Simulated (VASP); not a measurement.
# Rb in VASP: single point with PBE

Aim: the single point of Rb with PBE.

Program: VASP 6.6.1. These are calculated values, not measurements. Logs are shortened: lines on timing, memory, paths and dates and some standing lists are left out, and cuts for length are marked.

## (1) The cell of the first run

The cell holds a sublattice, 1 atom: a = 3.894 Å, b = 3.894 Å, c = 6.378 Å, α = 90.00°, β = 90.00°, γ = 90.00°.

## (2) Single point, PBE

INCAR reads:

```
PREC = Accurate
ENCUT = 400
EDIFF = 1E-6
ISMEAR = 0
SIGMA = 0.1
LREAL = False
LASPH = True
NELM = 120
ALGO = Normal
ISIF = 2
LWAVE = False
LCHARG = False
GGA = PE
NBANDS = 10
GGA_COMPAT = False
```

KPOINTS reads:

```
regular mesh
0
Gamma
  6 6 4
```

POSCAR reads:

```
Rb
1.0
    3.8940647850      0.0000000000      0.0000000000
    0.0000000000      3.8940647850      0.0000000000
    0.0000000000      0.0000000000      6.3780843400
Rb
1
Direct
    0.0000000000      0.0000000000      0.0000000000
```

Potentials or basis: VASP PAW PBE potentials, release 64 (Rb_sv).

On the command line:

```bash
cat potpaw_PBE.64/Rb_sv/POTCAR > POTCAR
mpirun -np 1 vasp_std > vasp.out
```

OUTCAR:

```text
PREC = Accurate
   ENCUT = 400
   EDIFF = 1E-6
   ISMEAR = 0
   LREAL = False
   LASPH = True
   NELM = 120
   ISIF = 2
   GGA = PE

 ion  position               nearest neighbor table
   1  0.000  0.000  0.000-

  LATTYP: Found a simple tetragonal cell.
 ALAT       =     3.8940647850
 C/A-ratio  =     1.6378988774

  Lattice vectors:

 A1 = (   3.8940647850,   0.0000000000,   0.0000000000)
 A2 = (   0.0000000000,   3.8940647850,   0.0000000000)
 A3 = (   0.0000000000,   0.0000000000,   6.3780843400)

Analysis of symmetry for initial positions (statically):
=====================================================================
 Subroutine PRICEL returns:
 Original cell was already a primitive cell.

 Routine SETGRP: Setting up the symmetry group for a
 simple tetragonal supercell.

 Subroutine GETGRP returns: Found 16 space group operations
 (whereof 16 operations were pure point group operations)
 out of a pool of 16 trial point group operations.

The static configuration has the point symmetry D_4h.

Analysis of symmetry for dynamics (positions and initial velocities):
=====================================================================
 Subroutine PRICEL returns:
 Original cell was already a primitive cell.

 Routine SETGRP: Setting up the symmetry group for a
 simple tetragonal supercell.

 Subroutine GETGRP returns: Found 16 space group operations
 (whereof 16 operations were pure point group operations)
 out of a pool of 16 trial point group operations.

The dynamic configuration has the point symmetry D_4h.

 Subroutine INISYM returns: Found 16 space group operations
 (whereof 16 operations are pure point group operations),
 and found     1 'primitive' translations

----------------------------------------------------------------------------------------

                                     Primitive cell

  volume of cell :      96.7156

  direct lattice vectors                    reciprocal lattice vectors
     3.894064785  0.000000000  0.000000000     0.256801069  0.000000000  0.000000000
     0.000000000  3.894064785  0.000000000     0.000000000  0.256801069  0.000000000
     0.000000000  0.000000000  6.378084340     0.000000000  0.000000000  0.156786889

  length of vectors
     3.894064785  3.894064785  6.378084340     0.256801069  0.256801069  0.156786889

  position of ions in fractional coordinates (direct lattice)
     0.000000000  0.000000000  0.000000000

[... 74 lines left out ...]
   NELM   =    120;   NELMIN=  2; NELMDL= -5     # of ELM steps
   EDIFF  = 0.1E-05   stopping-criterion for ELM
   LREAL  =      F    real-space projection
   EDIFFG = 0.1E-04   stopping-criterion for IOM
   NSW    =      0    number of steps for IOM
   IBRION =     -1    ionic relax: 0-MD 1-quasi-New 2-CG
   NFREE  =      0    steps in history (QN), initial steepest desc. (CG)
   ISIF   =      2    stress and relaxation
   ISYM   =      2    0-nonsym 1-usesym 2-fastsym
   POTIM  = 0.5000    time-step for ionic-motion
   TEBEG  =    0.0;   TEEND  =   0.0 temperature during run
   PSTRESS=    0.0 pullay stress
   NELECT =       9.0000    total number of electrons
   NUPDOWN=      -1.0000    fix difference up-down
   EMIN   =  10.00;   EMAX   =-10.00  energy-range for DOS
   EFERMI =   0.00;   METHOD = LEGACY
   ISMEAR =     0;   SIGMA  =   0.10  broadening in eV -4-tet -1-fermi 0-gaus
   EFERMI_NEDOS =   21; number of points for ismear=-14 and -15
   IALGO  =     38    algorithm
   IMIX   =      4    mixing-type and parameters
     AMIX     =   0.40;   BMIX     =  1.00
     AMIX_MAG =   1.60;   BMIX_MAG =  1.00
  volume/ion in A,a.u.               =      96.72       652.67
  Fermi-wavevector in a.u.,A,eV,Ry     =   0.741863  1.401917  7.488104  0.550360
  Thomas-Fermi vector in A             =   1.836604
   LORBIT       =      0    0 simple, 1 ext, 2 COOP (PROOUT), +10 PAW based schemes
   GGA     = PE    functional components
   LHFCALC =     F    Hartree Fock is set to
   AEXX    =    0.0000 exact exchange contribution
   IVDW    =     0    specifies the selected vdW correction
   LEPSILON=     F    determine dielectric tensor
   LRPA    =     F    only Hartree local field effects (RPA)
 non-spin polarized calculation
 Gauss-broadening in eV      SIGMA  =   0.10
  energy-cutoff  :      400.00
  volume of cell :       96.72
 maximum number of plane-waves:      1769
 NGX is ok and might be reduce to    28
   NGX = 13   NGY = 13   NGZ = 21

 number of electron       9.0000000 magnetization

 Free energy of the ion-electron system (eV)
  ---------------------------------------------------
  ext. energy  EPLUGINS =         0.00000000
  ---------------------------------------------------
  free energy    TOTEN  =        -0.55768019 eV

  energy without entropy =       -0.55063915  energy(sigma->0) =       -0.55415967

 E-fermi :  -0.0821     XC(G=0):  -5.1946

 val. band max:       -0.1414787134   @ k =   0.3333   0.1667   0.2500
 cond. band min:      -0.0534239749   @ k =   0.1667   0.0000   0.5000
 fundamental gap:      0.0880547385
 Fermi energy:        -0.0821159572

 k-point     1 :       0.0000    0.0000    0.0000
  band No.  band energies     occupation
      1     -29.3820      2.00000
      2     -13.4613      2.00000
      3     -13.2460      2.00000
      4     -13.2460      2.00000
      5      -2.0155      2.00000
      6       1.0909      0.00000
      7       2.2070      0.00000
      8       2.2919      0.00000
      9       5.7809      0.00000
     10       5.7809      0.00000
[... 287 lines left out ...]
 k-point    24 :       0.5000    0.0000    0.5000
  band No.  band energies     occupation
      1     -29.3453      2.00000
      2     -13.7667      2.00000
      3     -13.3984      2.00000
      4     -13.1975      2.00000
      5       0.8410      0.00000
      6       1.0914      0.00000
      7       1.6035      0.00000
      8       2.2879      0.00000
      9       4.0772      0.00000
     10       4.7717      0.00000

 [... further k-points ...]
[... 5 lines left out ...]
  --------------------------------------------------------------------------------------
  -------------------------------------------------------------------------------------
  Total        1.2521050      1.2521050     -0.5108969      0.0000000      0.0000000      0.0000000
  in kB       20.7421960     20.7421960     -8.4634460      0.0000000      0.0000000      0.0000000
  external PRESSURE =      11.0069820 kB  Pullay stress =       0.0000000 kB

 VOLUME and BASIS-vectors are now :
 -----------------------------------------------------------------------------
  energy-cutoff  :      400.00
  volume of cell :       96.72
      direct lattice vectors                 reciprocal lattice vectors
     3.894064785  0.000000000  0.000000000     0.256801069  0.000000000  0.000000000
     0.000000000  3.894064785  0.000000000     0.000000000  0.256801069  0.000000000
     0.000000000  0.000000000  6.378084340     0.000000000  0.000000000  0.156786889

 POSITION                                       TOTAL-FORCE (eV/Angst)
 -----------------------------------------------------------------------------------
      0.00000      0.00000      0.00000         0.000000      0.000000      0.000000
 -----------------------------------------------------------------------------------
    total drift:                                0.000000     -0.000000      0.000000

  FREE ENERGIE OF THE ION-ELECTRON SYSTEM (eV)
  ---------------------------------------------------
  free  energy   TOTEN  =        -0.5576801857 eV

  energy  without entropy=       -0.5506391456  energy(sigma->0) =       -0.55415967
```

stdout:

```text
POSCAR found type information on POSCAR Rb
 POSCAR found :  1 types and       1 ions
 scaLAPACK will be used
 LDA part: xc-table for (Slater+PW92), standard interpolation
 POSCAR, INCAR and KPOINTS ok, starting setup
 FFT: planning ... GRIDC
 FFT: planning ... GRID_SOFT
 FFT: planning ... GRID
 WAVECAR not read
 entering main loop
```

Wall time 33 s (1 thread of AMD EPYC 7R13, shared host); peak memory 0.14 GiB.

What came out:

```
Free energy : -0.5577 eV
Pressure    : 1.1 GPa
```
